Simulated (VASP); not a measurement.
# Al2InN3 (P3m1) in VASP: relaxation of cell and atoms with PBE

Aim: the relaxation of cell and atoms of Al2InN3 with PBE.

All numbers are computed with VASP 6.6.1; they aren't measurements. Logs are shortened: lines on timing, memory, paths and dates and some standing lists are left out, and cuts for length are marked.

## Step 1: The cell of the first run

It takes space group P3m1 (No. 156, trigonal). The conventional cell has a = 3.350 Å, b = 3.350 Å, c = 8.200 Å, α = 90.00°, β = 90.00°, γ = 120.00°. Al (site symmetry 3m) has 4 N at 2.05 Å within 2.7 Å. Al (site symmetry 3m) has 4 N at 2.05 Å within 2.7 Å. In (site symmetry 3m) has 4 N at 2.05 Å within 2.7 Å. N (site symmetry 3m) has 1 In at 2.05 Å and 3 Al at 2.05 Å within 2.7 Å. Within 2.7 Å of N (site symmetry 3m) lie 4 Al at 2.05 Å. Within 2.7 Å of N (site symmetry 3m) lie 1 Al at 2.05 Å and 3 In at 2.05 Å.

## Step 2: Relaxation of cell and atoms, PBE

Contents of INCAR:

```
SYSTEM = Al2InN3
  PREC = Accurate
  ENCUT = 600
  EDIFF = 1E-7
  ISMEAR = 0
  SIGMA = 0.15
  LREAL = .FALSE.
  LASPH = .TRUE.
  NELM = 120
  ALGO = Normal
  ISIF = 3
  LWAVE = .FALSE.
  LCHARG = .FALSE.
  GGA = PE
  IBRION = 2
  NSW = 36
  EDIFFG = -0.08
  GGA_COMPAT = .FALSE.
  NELMIN = 4
```

Contents of KPOINTS:

```
regular mesh
0
G
  4 4 2
  0 0 0
```

Contents of POSCAR:

```
Al2InN3
1.0
    3.3500000000      0.0000000000      0.0000000000
   -1.6750000000      2.9011851000      0.0000000000
    0.0000000000      0.0000000000      8.2000000000
Al In N
2 1 3
Direct
    0.3333333300      0.6666666700      0.0000000000
    0.6666666700      0.3333333300      0.3333000000
    0.0000000000      0.0000000000      0.6667000000
    0.0000000000      0.0000000000      0.9167000000
    0.3333333300      0.6666666700      0.2500000000
    0.6666666700      0.3333333300      0.5833000000
```

Potentials or basis: VASP PAW PBE potentials, release 64 (Al, In_d, N).

Command:

```sh
$ cat potpaw_PBE.64/Al/POTCAR potpaw_PBE.64/In_d/POTCAR potpaw_PBE.64/N/POTCAR > POTCAR
$ mpirun -np 1 vasp_std > vasp.out
```

OUTCAR:

```text
SYSTEM = Al2InN3
   PREC = Accurate
   ENCUT = 600
   EDIFF = 1E-7
   ISMEAR = 0
   LREAL = .FALSE.
   LASPH = .TRUE.
   NELM = 120
   ISIF = 3
   GGA = PE
   IBRION = 2
   NSW = 36
   EDIFFG = -0.08
   NELMIN = 4

 ion  position               nearest neighbor table
   1  0.333  0.667  0.000-   5 2.05   4 2.05   4 2.05   4 2.05   2 3.35   3 3.35   2 3.35   3 3.35
                             3 3.35   2 3.35
   2  0.667  0.333  0.333-   6 2.05   5 2.05   5 2.05   5 2.05   1 3.35   1 3.35   1 3.35   3 3.35
                             3 3.35   3 3.35
   3  0.000  0.000  0.667-   4 2.05   6 2.05   6 2.05   6 2.05   1 3.35   1 3.35   1 3.35   2 3.35
                             2 3.35   2 3.35
   4  0.000  0.000  0.917-   3 2.05   1 2.05   1 2.05   1 2.05
   5  0.333  0.667  0.250-   1 2.05   2 2.05   2 2.05   2 2.05
   6  0.667  0.333  0.583-   2 2.05   3 2.05   3 2.05   3 2.05

  LATTYP: Found a hexagonal cell.
 ALAT       =     3.3500000000
 C/A-ratio  =     2.4477611940

  Lattice vectors:

 A1 = (   3.3500000000,   0.0000000000,   0.0000000000)
 A2 = (  -1.6750000000,   2.9011851000,   0.0000000000)
 A3 = (   0.0000000000,   0.0000000000,   8.2000000000)

Analysis of symmetry for initial positions (statically):
=====================================================================
 Subroutine PRICEL returns:
 Original cell was already a primitive cell.

 Routine SETGRP: Setting up the symmetry group for a
 hexagonal supercell.

 Subroutine GETGRP returns: Found  6 space group operations
 (whereof  6 operations were pure point group operations)
 out of a pool of 24 trial point group operations.

The static configuration has the point symmetry C_3v.

Analysis of symmetry for dynamics (positions and initial velocities):
=====================================================================
 Subroutine PRICEL returns:
 Original cell was already a primitive cell.

 Routine SETGRP: Setting up the symmetry group for a
 hexagonal supercell.

 Subroutine GETGRP returns: Found  6 space group operations
 (whereof  6 operations were pure point group operations)
 out of a pool of 24 trial point group operations.

The dynamic configuration has the point symmetry C_3v.

 Subroutine INISYM returns: Found  6 space group operations
 (whereof  6 operations are pure point group operations),
 and found     1 'primitive' translations

----------------------------------------------------------------------------------------

                                     Primitive cell

  volume of cell :      79.6956

  direct lattice vectors                    reciprocal lattice vectors
     3.350000000  0.000000000  0.000000000     0.298507463  0.172343364  0.000000000
    -1.675000000  2.901185100  0.000000000     0.000000000  0.344686728  0.000000000
     0.000000000  0.000000000  8.200000000     0.000000000  0.000000000  0.121951220

  length of vectors
     3.350000000  3.349999998  8.200000000     0.344686728  0.344686728  0.121951220

  position of ions in fractional coordinates (direct lattice)
     0.333333330  0.666666670  0.000000000
     0.666666670  0.333333330  0.333300000
     0.000000000  0.000000000  0.666700000
     0.000000000  0.000000000  0.916700000
     0.333333330  0.666666670  0.250000000
     0.666666670  0.333333330  0.583300000

  ion indices of the primitive-cell ions
   primitive index   ion index
                 1           1
                 2           2
                 3           3
                 4           4
                 5           5
                 6           6

----------------------------------------------------------------------------------------

 KPOINTS: regular mesh

Automatic generation of k-mesh.
 Grid dimensions read from file:
 generate k-points for:    4    4    2

 Generating k-lattice:

  Cartesian coordinates                     Fractional coordinates (reciprocal lattice)
     0.074626866  0.043085841  0.000000000     0.250000000  0.000000000  0.000000000
     0.000000000  0.086171682  0.000000000     0.000000000  0.250000000  0.000000000
     0.000000000  0.000000000  0.060975610     0.000000000  0.000000000  0.500000000

  Length of vectors
     0.086171682  0.086171682  0.060975610

  Shift w.r.t. Gamma in fractional coordinates (k-lattice)
     0.000000000  0.000000000  0.000000000

 Subroutine IBZKPT returns following result:
 ===========================================

 Found      8 irreducible k-points:

 Following reciprocal coordinates:
            Coordinates               Weight
  0.000000  0.000000  0.000000      1.000000
  0.250000  0.000000  0.000000      6.000000
  0.500000  0.000000  0.000000      3.000000
  0.250000  0.250000  0.000000      6.000000
  0.000000  0.000000  0.500000      1.000000
  0.250000  0.000000  0.500000      6.000000
  0.500000  0.000000  0.500000      3.000000
  0.250000  0.250000  0.500000      6.000000
   k-points           NKPTS =      8   k-points in BZ     NKDIM =      8   number of bands    NBANDS=     21
   number of dos      NEDOS =    301   number of ions     NIONS =      6
   total plane-waves  NPLWV =  54880
   dimension x,y,z NGX =    28 NGY =   28 NGZ =   70
   dimension x,y,z NGXF=    56 NGYF=   56 NGZF=  140
   ions per type =               2   1   3
   NGX,Y,Z   is equivalent  to a cutoff of  13.90, 13.90, 14.19 a.u.
   NGXF,Y,Z  is equivalent  to a cutoff of  27.79, 27.79, 28.38 a.u.
 SYSTEM =  Al2InN3
   PREC   = accura    normal or accurate (medium, high low for compatibility)
   ISTART =      0    job   : 0-new  1-cont  2-samecut
   ICHARG =      2    charge: 1-file 2-atom 10-const
   ISPIN  =      1    spin polarized calculation?
   LNONCOLLINEAR =      F non collinear calculations
   LSORBIT =      F    spin-orbit coupling
   LASPH  =      T    aspherical Exc in radial PAW
   ENCUT  =  600.0 eV  44.10 Ry    6.64 a.u.   6.69  6.69 16.38*2*pi/ulx,y,z
   NELM   =    120;   NELMIN=  4; NELMDL= -5     # of ELM steps
   EDIFF  = 0.1E-06   stopping-criterion for ELM
   LREAL  =      F    real-space projection
   EDIFFG = -.8E-01   stopping-criterion for IOM
   NSW    =     36    number of steps for IOM
   IBRION =      2    ionic relax: 0-MD 1-quasi-New 2-CG
   NFREE  =      1    steps in history (QN), initial steepest desc. (CG)
   ISIF   =      3    stress and relaxation
   ISYM   =      2    0-nonsym 1-usesym 2-fastsym
   POTIM  = 0.5000    time-step for ionic-motion
   TEBEG  =    0.0;   TEEND  =   0.0 temperature during run
   PSTRESS=    0.0 pullay stress
   NELECT =      34.0000    total number of electrons
   NUPDOWN=      -1.0000    fix difference up-down
   EMIN   =  10.00;   EMAX   =-10.00  energy-range for DOS
   EFERMI =   0.00;   METHOD = LEGACY
   ISMEAR =     0;   SIGMA  =   0.15  broadening in eV -4-tet -1-fermi 0-gaus
   EFERMI_NEDOS =   21; number of points for ismear=-14 and -15
   IALGO  =     38    algorithm
   IMIX   =      4    mixing-type and parameters
     AMIX     =   0.40;   BMIX     =  1.00
     AMIX_MAG =   1.60;   BMIX_MAG =  1.00
  volume/ion in A,a.u.               =      13.28        89.64
  Fermi-wavevector in a.u.,A,eV,Ry     =   1.232413  2.328924 20.665113  1.518843
  Thomas-Fermi vector in A             =   2.367185
   LORBIT       =      0    0 simple, 1 ext, 2 COOP (PROOUT), +10 PAW based schemes
   GGA     = PE    functional components
   LHFCALC =     F    Hartree Fock is set to
   AEXX    =    0.0000 exact exchange contribution
   IVDW    =     0    specifies the selected vdW correction
   LEPSILON=     F    determine dielectric tensor
   LRPA    =     F    only Hartree local field effects (RPA)
 conjugate gradient relaxation of ions
 non-spin polarized calculation
 Gauss-broadening in eV      SIGMA  =   0.15
  energy-cutoff  :      600.00
  volume of cell :       79.70
 maximum number of plane-waves:      2708
 NGX is ok and might be reduce to    28

--------------------------------------- Ionic step        1  -------------------------------------------

 number of electron      33.9999996 magnetization

 Free energy of the ion-electron system (eV)
  ---------------------------------------------------
  ext. energy  EPLUGINS =         0.00000000
  ---------------------------------------------------
  free energy    TOTEN  =       -38.74584681 eV

  energy without entropy =      -38.74584661  energy(sigma->0) =      -38.74584671

------------------------ aborting loop because EDIFF is reached ----------------------------------------

  FORCE on cell =-STRESS in cart. coord.  units (eV):
  Direction    XX          YY          ZZ          XY          YZ          ZX
  --------------------------------------------------------------------------------------
  -------------------------------------------------------------------------------------
  Total       -3.2171981     -3.2171981     -3.5718428      0.0000000      0.0000000      0.0000000
  in kB      -64.6776593    -64.6776592    -71.8073376      0.0000000      0.0000000      0.0000000
  external PRESSURE =     -67.0542187 kB  Pullay stress =       0.0000000 kB

 VOLUME and BASIS-vectors are now :
 -----------------------------------------------------------------------------
  energy-cutoff  :      600.00
  volume of cell :       79.70
      direct lattice vectors                 reciprocal lattice vectors
     3.350000000  0.000000000  0.000000000     0.298507463  0.172343364  0.000000000
    -1.675000000  2.901185100  0.000000000     0.000000000  0.344686728  0.000000000
     0.000000000  0.000000000  8.200000000     0.000000000  0.000000000  0.121951220
[... 241 lines left out ...]
 POSITION                                       TOTAL-FORCE (eV/Angst)
 -----------------------------------------------------------------------------------
     -0.00000      1.88199      0.10643        -0.000000     -0.000000     -0.044442
      1.62985      0.94099      2.59163        -0.000000      0.000000      0.166998
      0.00000      0.00000      5.37910        -0.000000      0.000000      0.128781
      0.00000      0.00000      7.58329        -0.000000     -0.000000     -0.020472
     -0.00000      1.88199      2.00746        -0.000000     -0.000000     -0.098465
      1.62985      0.94099      4.46251         0.000000     -0.000000     -0.132399
 -----------------------------------------------------------------------------------
    total drift:                                0.000001     -0.000001     -0.000983

  FREE ENERGIE OF THE ION-ELECTRON SYSTEM (eV)
  ---------------------------------------------------
  free  energy   TOTEN  =       -39.6707206487 eV

  energy  without entropy=      -39.6707206349  energy(sigma->0) =      -39.67072064

--------------------------------------- Ionic step        8  -------------------------------------------

 number of electron      34.0000003 magnetization

 Free energy of the ion-electron system (eV)
  ---------------------------------------------------
  ext. energy  EPLUGINS =         0.00000000
  ---------------------------------------------------
  free energy    TOTEN  =       -39.67265469 eV

  energy without entropy =      -39.67265468  energy(sigma->0) =      -39.67265468

 E-fermi :   7.2776     XC(G=0): -10.7850

 val. band max:        6.7214170728   @ k =   0.0000   0.0000   0.0000
 cond. band min:       7.8126345738   @ k =   0.0000   0.0000   0.0000
 fundamental gap:      1.0912175010
 Fermi energy:         7.2775587759

 k-point     1 :       0.0000    0.0000    0.0000
  band No.  band energies     occupation
      1      -8.6440      2.00000
      2      -8.2043      2.00000
      3      -7.2716      2.00000
      4      -6.8523      2.00000
      5      -6.8523      2.00000
      6      -6.4181      2.00000
[... 13 lines left out ...]
     20      11.4084      0.00000
     21      13.7888      0.00000
[... 188 lines left out ...]
 POSITION                                       TOTAL-FORCE (eV/Angst)
 -----------------------------------------------------------------------------------
     -0.00000      1.88002      0.10712         0.000000     -0.000000     -0.023340
      1.62814      0.94001      2.60457         0.000000     -0.000000     -0.032156
     -1.62814      2.82003      5.39710         0.000000      0.000000      0.075459
      1.62814      2.82003      7.60120         0.000000     -0.000000     -0.054569
     -0.00000      1.88002      2.00561        -0.000000      0.000000      0.021395
      1.62814      0.94001      4.46857        -0.000000      0.000000      0.013210
 -----------------------------------------------------------------------------------
    total drift:                                0.000001     -0.000001     -0.000767

  FREE ENERGIE OF THE ION-ELECTRON SYSTEM (eV)
  ---------------------------------------------------
  free  energy   TOTEN  =       -39.6726546912 eV

  energy  without entropy=      -39.6726546751  energy(sigma->0) =      -39.67265468

 reached required accuracy - stopping structural energy minimisation
```

Wall time 3 min (1 thread of Intel Xeon 8481C, shared host); peak memory 0.24 GiB.

What came out:

| Quantity | Value |
| --- | --- |
| Free energy | -39.6727 eV |
| Relaxed volume | 12.35 Å³/atom |
| Relaxed cell | a = 3.256 Å, b = 3.256 Å, c = 8.067 Å, α = 90.00°, β = 90.00°, γ = 120.00° |
| Space group after relaxing (to 0.1 Å) | P3m1 (No. 156) |
| Energy gained by relaxing | 154.5 meV/atom |
| Ionic steps | 8 |
| Pressure after relaxing | 0.0 GPa |
| Largest force after relaxing | 0.075 eV/Å |
| Band gap on the k mesh | 1.09 eV |

Forces on the atoms (eV/Å):
```
Al   0.000  0.000 -0.023
Al   0.000  0.000 -0.032
In   0.000  0.000  0.075
N    0.000  0.000 -0.055
N    0.000  0.000  0.021
N    0.000  0.000  0.013
```

Stress tensor (GPa, compression positive):
```
-0.10  0.00  0.00
 0.00 -0.10  0.00
 0.00  0.00  0.13
```

The path:
```
step  energy change (eV)  largest force (eV/Å)  pressure (GPa)  volume (Å³)
   1              0.0000                3.3469           -6.71        79.70
   2             -0.7281                1.8247            2.94        73.45
   3             -0.7283                1.8801            3.17        73.35
   4             -0.9161                0.3867           -0.42        74.21
   5             -0.9166                0.3686           -0.28        74.17
   6             -0.9221                0.3491            0.30        73.98
   7             -0.9249                0.1670            0.07        74.05
   8             -0.9268                0.0755           -0.02        74.08
```

Final structure:
```
CELL_PARAMETERS angstrom
3.25629 0.00000 0.00000
-1.62814 2.82003 0.00000
0.00000 0.00000 8.06697
ATOMIC_POSITIONS crystal
Al 0.33333 0.66667 0.01328
Al 0.66667 0.33333 0.32287
In 0.00000 0.00000 0.66904
N 0.00000 0.00000 0.94226
N 0.33333 0.66667 0.24862
N 0.66667 0.33333 0.55393
```

Levels at points of the mesh, in eV from the valence-band top:
```csv
k point,band 13,band 14,band 15,band 16,band 17,band 18,band 19,band 20,band 21
"(0.00, 0.00, 0.00)",-1.28,-1.28,-0.85,0.00,0.00,1.09,4.38,4.69,7.07
"(0.50, 0.00, 0.00)",-2.75,-2.38,-2.30,-1.85,-1.13,2.39,4.84,5.17,5.95
"(0.00, 0.00, 0.50)",-1.64,-1.25,-1.25,-0.02,-0.02,2.23,3.42,5.01,7.11
"(0.50, 0.00, 0.50)",-3.15,-2.63,-2.12,-1.37,-0.96,3.28,3.84,4.28,6.74
```

Caveat: the k points lie up to 0.56 Å⁻¹ apart in the final cell; spin-orbit coupling is left out, which moves the levels of the heavy elements; the relaxation stopped at a loose force limit of 0.08 eV/Å, so its end isn't a converged minimum.
